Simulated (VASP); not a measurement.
A run of VASP 6.6.1 is set up as follows.

Contents of POSCAR:

```
BN
1.0
    2.5360000000      0.0000000000      0.0000000000
   -1.2680000000      2.1962404200      0.0000000000
    0.0000000000      0.0000000000      4.1990000000
B N
2 2
Direct
    0.6666666700      0.3333333300      0.0000000000
    0.3333333300      0.6666666700      0.5000000000
    0.6666666700      0.3333333300      0.3750000000
    0.3333333300      0.6666666700      0.8750000000
```

The input INCAR.step1:

```
SYSTEM = BN
ALGO = Normal
EDIFF = 1E-4
ENCUT = 600
GGA = PE
ISMEAR = -1
LASPH = .TRUE.
LCHARG = .FALSE.
LREAL = .FALSE.
LWAVE = .TRUE.
NELM = 100
PREC = Accurate
SIGMA = 0.02
```

The input INCAR.step2:

```
SYSTEM = BN
ALGO = Normal
EDIFF = 1E-6
EDIFFG = -0.01
ENCUT = 600
IBRION = 2
ISIF = 3
ISMEAR = -1
ISTART = 1
LASPH = .TRUE.
LCHARG = .FALSE.
LMIXTAU = .TRUE.
LREAL = .FALSE.
LWAVE = .FALSE.
METAGGA = R2SCAN
NELM = 100
NSW = 80
PREC = Accurate
SIGMA = 0.02
```

Contents of KPOINTS:

```
k-points
0
G
  12 12 6
  0 0 0
```

Potentials or basis: VASP PAW PBE potentials, release 64 (B, N).

The run is started by

```sh
$ cat potpaw_PBE.64/B/POTCAR potpaw_PBE.64/N/POTCAR > POTCAR
$ cp INCAR.step1 INCAR
$ mpirun -np 1 vasp_std > vasp.out
$ cp INCAR.step2 INCAR
$ mpirun -np 1 vasp_std > vasp.out
```

Q: Predict the band gap on the k mesh.

A: 5.72 eV (least direct gap 8.97 eV).

Q: Predict the relaxed volume.

A: 5.91 Å³/atom.

Step by step:
| step | energy change (eV) | largest force (eV/Å) | pressure (GPa) | volume (Å³) |
| --- | --- | --- | --- | --- |
| 1 | 0.0000 | 0.0502 | 4.55 | 23.39 |
| 2 | 0.0010 | 0.0811 | -4.83 | 23.95 |
| 3 | -0.0039 | 0.0136 | 0.03 | 23.65 |
| 4 | -0.0039 | 0.0135 | -0.03 | 23.66 |
| 5 | -0.0039 | 0.0004 | -0.01 | 23.65 |

Caveat: the PAW data sets were made with another functional, which shifts forces and pressure a little. A k mesh can miss the band edges.

Cost: the r2SCAN cell relaxation behind this (4 atoms in its input) took 2.4 min on one MPI rank of Intel Xeon 6975P-C (Granite Rapids). The host was shared with other jobs, which can slow a run.
